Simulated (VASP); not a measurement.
A run of VASP 6.6.1 is set up as follows.

Contents of INCAR:

```
SYSTEM = Na
PREC = Accurate
ENCUT = 520
EDIFF = 1E-7
ISMEAR = -1
SIGMA = 0.1
LREAL = Auto
LASPH = .True.
NELM = 60
ALGO = Normal
ISIF = 2
LWAVE = .False.
LCHARG = .False.
GGA = PS
NBANDS = 74
```

The input KPOINTS:

```
Automatic mesh
0
Gamma
  2 2 2
  0 0 0
```

POSCAR

```
Na
1.0
    8.4600000000      0.0000000000      0.0000000000
    0.0000000000      8.4600000000      0.0000000000
    0.0000000000      0.0000000000      8.4600000000
Na
17
Direct
   -0.0337470449      0.0448345154      0.0456619385
    0.4840189125      0.0999408983     -0.0471749409
    0.0103073286      0.5008510638     -0.0540661939
   -0.1007565012     -0.0392080378      0.4240661939
    0.2197044917      0.2655791962      0.2997044917
    0.5014302600      0.4727186761      0.0707328605
    0.5479432624     -0.0708156028      0.4712174941
    0.7396690307      0.2911347518      0.2645981087
   -0.0198345154      0.5536170213      0.5002482270
    0.2476004728      0.7526241135      0.2694326241
    0.2628132388      0.3484869976      0.7273995272
    0.5906619385      0.5165248227      0.5349527187
    0.7866548463      0.6953546099      0.1885342790
    0.8211347518      0.2508037825      0.7849408983
    0.2712884161      0.7206737589      0.8373522459
    0.7690425532      0.8126595745      0.7697399527
    0.1329078014     -0.0398936170      0.6724586288
```

Potentials or basis: VASP PAW PBE potentials, release 64 (Na_pv).

Command:

```sh
$ cat potpaw_PBE.64/Na_pv/POTCAR > POTCAR
$ mpirun -np 1 vasp_std > vasp.out
```

Q: Predict the pressure.

A: 0.9 GPa.

Q: Predict the largest force.

A: 0.530 eV/Å.

Q: Predict the band gap on the k mesh.

A: Zero (an odd number of electrons rules out a gap without spin polarisation).

Stress tensor (GPa, compression positive):
```
 0.96 -0.02  0.39
-0.02  1.01 -0.07
 0.39 -0.07  0.78
```

Caveat: the k points lie up to 0.37 Å⁻¹ apart, too coarse for converged energies and pressures of a metal; the PAW data sets were made with another functional, which shifts forces and pressure a little.

Time and hardware: the PBEsol single point behind this (17 atoms in its input) took 13 min (wall time) on one MPI rank of Intel Xeon 8481C. The host was shared with other jobs.
